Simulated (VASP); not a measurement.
# TePdS in VASP: further runs

The runs below take TePdS through single point, with PBE, LDA, PBEsol, r2SCAN.

Everything below comes from runs of VASP 6.6.1. Logs are shortened: lines on timing, memory, paths and dates and some standing lists are left out, and cuts for length are marked.

## Step 1: The cell of the first run

The cell holds a slab with vacuum, 3 atoms: a = 3.989 Å, b = 3.989 Å, c = 30.655 Å, α = 90.00°, β = 90.00°, γ = 120.00°.

## Step 2: Single point, PBE

File INCAR:

```
SYSTEM = TePdS
PREC = Accurate
ENCUT = 520
EDIFF = 1E-7
ISMEAR = 0
SIGMA = 0.01
LREAL = .False.
LASPH = .True.
NELM = 60
ALGO = Normal
ISIF = 2
LWAVE = .False.
LCHARG = .False.
LDIPOL = .True.
IDIPOL = 3
DIPOL = 0.5 0.5 0.294
GGA = PE
NBANDS = 18
```

File KPOINTS:

```
Automatic mesh
0
Gamma
  6 6 1
  0 0 0
```

File POSCAR:

```
TePdS
1.0
    3.9885669859      0.0000000000      0.0000000000
   -1.9942834929      3.4542003345      0.0000000000
    0.0000000000      0.0000000000     30.6553102384
Pd S Te
1 1 1
Direct
    0.3333333333      0.6666666667      0.2943292189
    0.6666666667      0.3333333333      0.3331506889
    0.6666666667      0.3333333333      0.2532810368
```

Potentials or basis: VASP PAW PBE potentials, release 64 (Pd, S, Te).

Launch:

```sh
$ cat potpaw_PBE.64/Pd/POTCAR potpaw_PBE.64/S/POTCAR potpaw_PBE.64/Te/POTCAR > POTCAR
$ mpirun -np 1 vasp_std > vasp.out
```

OUTCAR:

```text
SYSTEM = TePdS
   PREC = Accurate
   ENCUT = 520
   EDIFF = 1E-7
   ISMEAR = 0
   LREAL = .False.
   LASPH = .True.
   NELM = 60
   ISIF = 2
   GGA = PE

 ion  position               nearest neighbor table
   1  0.333  0.667  0.294-   2 2.59   2 2.59   2 2.59   3 2.62   3 2.62   3 2.62
   2  0.667  0.333  0.333-   3 2.45   1 2.59   1 2.59   1 2.59
   3  0.667  0.333  0.253-   2 2.45   1 2.62   1 2.62   1 2.62

  LATTYP: Found a hexagonal cell.
 ALAT       =     3.9885669859
 C/A-ratio  =     7.6857955117

  Lattice vectors:

 A1 = (   3.9885669859,   0.0000000000,   0.0000000000)
 A2 = (  -1.9942834929,   3.4542003345,   0.0000000000)
 A3 = (   0.0000000000,   0.0000000000,  30.6553102384)

Analysis of symmetry for initial positions (statically):
=====================================================================
 Subroutine PRICEL returns:
 Original cell was already a primitive cell.

 Routine SETGRP: Setting up the symmetry group for a
 hexagonal supercell.

 Subroutine GETGRP returns: Found  6 space group operations
 (whereof  6 operations were pure point group operations)
 out of a pool of 24 trial point group operations.

The static configuration has the point symmetry C_3v.

Analysis of symmetry for dynamics (positions and initial velocities):
=====================================================================
 Subroutine PRICEL returns:
 Original cell was already a primitive cell.

 Routine SETGRP: Setting up the symmetry group for a
 hexagonal supercell.

 Subroutine GETGRP returns: Found  6 space group operations
 (whereof  6 operations were pure point group operations)
 out of a pool of 24 trial point group operations.

The dynamic configuration has the point symmetry C_3v.

 Subroutine INISYM returns: Found  6 space group operations
 (whereof  6 operations are pure point group operations),
 and found     1 'primitive' translations

----------------------------------------------------------------------------------------

                                     Primitive cell

  volume of cell :     422.3477

  direct lattice vectors                    reciprocal lattice vectors
     3.988566986  0.000000000  0.000000000     0.250716612  0.144751303  0.000000000
    -1.994283493  3.454200334  0.000000000     0.000000000  0.289502606  0.000000000
     0.000000000  0.000000000 30.655310238     0.000000000  0.000000000  0.032620776

[... 71 lines left out ...]
   IBRION =     -1    ionic relax: 0-MD 1-quasi-New 2-CG
   NFREE  =      0    steps in history (QN), initial steepest desc. (CG)
   ISIF   =      2    stress and relaxation
   ISYM   =      2    0-nonsym 1-usesym 2-fastsym
   POTIM  = 0.5000    time-step for ionic-motion
   TEBEG  =    0.0;   TEEND  =   0.0 temperature during run
   PSTRESS=    0.0 pullay stress
   NELECT =      22.0000    total number of electrons
   NUPDOWN=      -1.0000    fix difference up-down
   EMIN   =  10.00;   EMAX   =-10.00  energy-range for DOS
   EFERMI =   0.00;   METHOD = LEGACY
   ISMEAR =     0;   SIGMA  =   0.01  broadening in eV -4-tet -1-fermi 0-gaus
   EFERMI_NEDOS =   21; number of points for ismear=-14 and -15
   IALGO  =     38    algorithm
   IMIX   =      4    mixing-type and parameters
     AMIX     =   0.40;   BMIX     =  1.00
     AMIX_MAG =   1.60;   BMIX_MAG =  1.00
  volume/ion in A,a.u.               =     140.78       950.05
  Fermi-wavevector in a.u.,A,eV,Ry     =   0.611400  1.155379  5.085999  0.373810
  Thomas-Fermi vector in A             =   1.667311
   LORBIT       =      0    0 simple, 1 ext, 2 COOP (PROOUT), +10 PAW based schemes
   GGA     = PE    functional components
   LHFCALC =     F    Hartree Fock is set to
   AEXX    =    0.0000 exact exchange contribution
   IVDW    =     0    specifies the selected vdW correction
   LEPSILON=     F    determine dielectric tensor
   LRPA    =     F    only Hartree local field effects (RPA)
 non-spin polarized calculation
 Gauss-broadening in eV      SIGMA  =   0.01
  energy-cutoff  :      520.00
  volume of cell :      422.35
 maximum number of plane-waves:     11435
 NGX is ok and might be reduce to    30
   NGX = 15   NGY = 15   NGZ =113

 number of electron      22.0000002 magnetization

 dipolmoment           0.000000      0.000000      0.118012 electrons x Angstroem

 Free energy of the ion-electron system (eV)
  ---------------------------------------------------
  ext. energy  EPLUGINS =         0.00000000
  ---------------------------------------------------
  free energy    TOTEN  =       -12.46713341 eV

  energy without entropy =      -12.46713341  energy(sigma->0) =      -12.46713341

 E-fermi :  -2.1388     XC(G=0):  -2.0534

 val. band max:       -2.2388348730   @ k =   0.0000   0.0000   0.0000
 cond. band min:      -2.0351379659   @ k =   0.3333   0.3333   0.0000
 fundamental gap:      0.2036969071
 Fermi energy:        -2.1387959061

 k-point     1 :       0.0000    0.0000    0.0000
  band No.  band energies     occupation
      1     -16.9977      2.00000
      2     -13.7914      2.00000
      3      -7.9520      2.00000
      4      -7.4105      2.00000
      5      -7.4105      2.00000
      6      -6.1455      2.00000
[... 124 lines left out ...]
      5      -7.0264      2.00000
      6      -6.8407      2.00000
[... 10 lines left out ...]
     17       4.5992      0.00000
     18       4.8496      0.00000

------------------------ aborting loop because EDIFF is reached ----------------------------------------

 vacuum level on the upper side and lower side of the slab       (xc-potential included)         0.756        -0.769

  FORCE on cell =-STRESS in cart. coord.  units (eV):
  Direction    XX          YY          ZZ          XY          YZ          ZX
  --------------------------------------------------------------------------------------
  -------------------------------------------------------------------------------------
  Total        0.6557989      0.6557989      0.5790379      0.0000000      0.0000000     -0.0000000
  in kB        2.4877751      2.4877751      2.1965823      0.0000000      0.0000000     -0.0000000
  external PRESSURE =       2.3907108 kB  Pullay stress =       0.0000000 kB

 VOLUME and BASIS-vectors are now :
 -----------------------------------------------------------------------------
  energy-cutoff  :      520.00
  volume of cell :      422.35
      direct lattice vectors                 reciprocal lattice vectors
     3.988566986  0.000000000  0.000000000     0.250716612  0.144751303  0.000000000
    -1.994283493  3.454200334  0.000000000     0.000000000  0.289502606  0.000000000
     0.000000000  0.000000000 30.655310238     0.000000000  0.000000000  0.032620776

 POSITION                                       TOTAL-FORCE (eV/Angst)
 -----------------------------------------------------------------------------------
     -0.00000      2.30280      9.02275         0.000000     -0.000000      0.145739
      1.99428      1.15140     10.21284         0.000000      0.000000      0.166961
      1.99428      1.15140      7.76441        -0.000000     -0.000000     -0.312700
 -----------------------------------------------------------------------------------
    total drift:                                0.000000     -0.000000     -0.000042

  FREE ENERGIE OF THE ION-ELECTRON SYSTEM (eV)
  ---------------------------------------------------
  free  energy   TOTEN  =       -12.4671334070 eV

  energy  without entropy=      -12.4671334070  energy(sigma->0) =      -12.46713341

 vacuum level on the upper side and lower side of the slab         2.544         0.993
```

OSZICAR:

```text
N       E                     dE             d eps       ncg     rms          rms(c)
DAV:   1     0.165713243564E+03    0.16571E+03   -0.64425E+03   252   0.830E+02
DAV:   2     0.784945528659E+01   -0.15786E+03   -0.14641E+03   376   0.157E+02
DAV:   3    -0.123615179281E+02   -0.20211E+02   -0.19675E+02   324   0.643E+01
[... 20 lines left out ...]
DAV:  24    -0.124671316559E+02   -0.14549E-05   -0.31269E-08   268   0.499E-04    0.155E-04
DAV:  25    -0.124671325971E+02   -0.94126E-06   -0.31429E-08   254   0.326E-04    0.265E-04
DAV:  26    -0.124671329796E+02   -0.38241E-06   -0.37374E-09   242   0.172E-04    0.630E-05
DAV:  27    -0.124671333235E+02   -0.34390E-06   -0.46438E-09   232   0.156E-04    0.927E-05
DAV:  28    -0.124671334070E+02   -0.83575E-07    0.24718E-10   224   0.621E-05
   1 F= -.12467133E+02 E0= -.12467133E+02  d E =-.539967E-47
```

stdout:

```text
POSCAR found type information on POSCAR PdS Te
 POSCAR found :  3 types and       3 ions
 scaLAPACK will be used
 LDA part: xc-table for (Slater+PW92), standard interpolation
 POSCAR, INCAR and KPOINTS ok, starting setup
 FFT: planning ... GRIDC
 FFT: planning ... GRID_SOFT
 FFT: planning ... GRID
 WAVECAR not read
 entering main loop
```

Wall time 8.8 min (1 thread of Intel Xeon 8259CL, shared host); peak memory 0.52 GiB.

Results:

```
Free energy            : -12.4671 eV
Largest force          : 0.313 eV/Å
Band gap on the k mesh : 0.20 eV (least direct gap 0.79 eV)
```

Forces in eV/Å, atoms in the order of the input:
```
Pd   0.000  0.000  0.146
S    0.000  0.000  0.167
Te   0.000  0.000 -0.313
```

Caveat: spin-orbit coupling is left out, which moves the levels of the heavy elements.

## Step 3: Single point, PBE

File INCAR:

```
PREC     = Accurate       # precision mode
ENCUT    = 520            # plane-wave cutoff, eV
EDIFF    = 1E-6           # SCF threshold, eV
ISMEAR   = 0              # smearing method
SIGMA    = 0.01           # smearing width, eV
LREAL    = False          # projectors in reciprocal space
LASPH    = True           # aspherical terms in the spheres
NELM     = 60             # most SCF steps
ALGO     = Normal         # electronic algorithm
ISIF     = 2              # what is computed and relaxed
LWAVE    = False          # write WAVECAR
LCHARG   = True           # write CHGCAR
LDIPOL   = True         
IDIPOL   = 3            
DIPOL    = 0.5 0.5 0.294
GGA      = PE             # functional
LELF     = True           # ELF
LVHAR    = True         
LVACPOTAV= True         
NBANDS   = 18             # bands
```

File KPOINTS:

```
regular mesh
0
Gamma
  6 6 1
```

POSCAR is that of step 2.

Potentials or basis: VASP PAW PBE potentials, release 64 (Pd, S, Te).

Launch:

```sh
$ cat potpaw_PBE.64/Pd/POTCAR potpaw_PBE.64/S/POTCAR potpaw_PBE.64/Te/POTCAR > POTCAR
$ mpirun -np 1 vasp_std > vasp.out
```

Run time: 8.3 min. Hardware: 1 thread of Intel Xeon 8259CL, shared host; peak memory 0.54 GiB.

Results (log left out):

```yaml
Free_energy: -12.4671 eV
Largest_force: 0.313 eV/Å
Band_gap_on_the_k_mesh: 0.20 eV (least direct gap 0.79 eV)
```

Forces on the atoms (eV/Å):
```
Pd   0.000  0.000  0.146
S    0.000  0.000  0.167
Te   0.000  0.000 -0.313
```

Levels at points of the mesh, in eV from the valence-band top:
| k point | band 9 | band 10 | band 11 | band 12 | band 13 | band 14 |
| --- | --- | --- | --- | --- | --- | --- |
| (0.00, 0.00, 0.00) | -0.28 | -0.28 | 0.00 | 0.79 | 0.79 | 2.20 |
| (0.50, 0.00, 0.00) | -2.54 | -2.04 | -1.91 | 0.89 | 1.62 | 3.50 |

Caveat: spin-orbit coupling is left out, which moves the levels of the heavy elements.

## Step 4: Single point, LDA

File INCAR:

```
SYSTEM = TePdS
ALGO = Normal ; DIPOL = 0.5 0.5 0.294
EDIFF = 1E-6 ; ENCUT = 520
GGA = CA ; IDIPOL = 3
ISIF = 2 ; ISMEAR = 0
LASPH = .TRUE. ; LCHARG = .FALSE.
LDIPOL = .TRUE. ; LREAL = .FALSE.
LWAVE = .FALSE. ; NBANDS = 18
NELM = 100 ; PREC = Accurate
SIGMA = 0.01
```

File KPOINTS:

```
k-points
0
G
  6 6 1
  0 0 0
```

POSCAR is that of step 3.

Potentials or basis: VASP PAW LDA potentials, release 64 (Pd, S, Te).

Launch:

```sh
$ cat potpaw_LDA.64/Pd/POTCAR potpaw_LDA.64/S/POTCAR potpaw_LDA.64/Te/POTCAR > POTCAR
$ mpirun -np 1 vasp_std > vasp.out
```

Wall time 6.3 min (1 thread of Intel Xeon 8259CL, shared host); peak memory 0.41 GiB.

Results (log left out):

* Free energy: -14.7074 eV
* Largest force: 0.452 eV/Å
* Band gap on the k mesh: 0.22 eV (least direct gap 0.81 eV)

Forces in eV/Å, atoms in the order of the input:
```
Pd   0.000  0.000  0.047
S    0.000  0.000 -0.452
Te   0.000  0.000  0.404
```

Levels at points of the mesh, in eV from the valence-band top:
| k point | band 8 | band 9 | band 10 | band 11 | band 12 | band 13 | band 14 | band 15 |
| --- | --- | --- | --- | --- | --- | --- | --- | --- |
| (0.00, 0.00, 0.00) | -2.09 | -0.22 | -0.22 | 0.00 | 0.81 | 0.81 | 2.09 | 3.35 |
| (0.50, 0.00, 0.00) | -2.98 | -2.52 | -2.01 | -1.89 | 0.93 | 1.61 | 3.44 | 4.41 |

Caveat: spin-orbit coupling is left out, which moves the levels of the heavy elements.

## Step 5: Single point, PBEsol

File INCAR:

```
ALGO = Normal ; DIPOL = 0.5 0.5 0.294
EDIFF = 1E-6 ; ENCUT = 520
GGA = PS ; IDIPOL = 3
ISIF = 2 ; ISMEAR = 0
LASPH = True ; LCHARG = False
LDIPOL = True ; LREAL = False
LWAVE = False ; NBANDS = 18
NELM = 80 ; PREC = Accurate
SIGMA = 0.01
```

File KPOINTS:

```
k-points
0
Gamma
  6 6 1
```

POSCAR is that of step 4.

Potentials or basis: VASP PAW PBE potentials, release 64 (Pd, S, Te).

Launch:

```sh
$ cat potpaw_PBE.64/Pd/POTCAR potpaw_PBE.64/S/POTCAR potpaw_PBE.64/Te/POTCAR > POTCAR
$ mpirun -np 1 vasp_std > vasp.out
```

Wall time 7.9 min (1 thread of Intel Xeon 8259CL, shared host); peak memory 0.54 GiB.

The run converged. Its results:

```
Free energy            : -13.7704 eV
Largest force          : 0.212 eV/Å
Band gap on the k mesh : 0.19 eV (least direct gap 0.78 eV)
```

Forces on the atoms (eV/Å):
```
Pd   0.000  0.000  0.087
S    0.000  0.000 -0.212
Te   0.000  0.000  0.125
```

Levels at points of the mesh, in eV from the valence-band top:
| k point | band 8 | band 9 | band 10 | band 11 | band 12 | band 13 | band 14 | band 15 |
| --- | --- | --- | --- | --- | --- | --- | --- | --- |
| (0.00, 0.00, 0.00) | -2.13 | -0.27 | -0.27 | 0.00 | 0.78 | 0.78 | 2.11 | 3.15 |
| (0.50, 0.00, 0.00) | -3.03 | -2.56 | -2.05 | -1.93 | 0.89 | 1.61 | 3.44 | 4.42 |

Caveat: the PAW data sets were made with another functional, which shifts forces and pressure a little; spin-orbit coupling is left out, which moves the levels of the heavy elements.

(Part 1 of 2 ends here.)
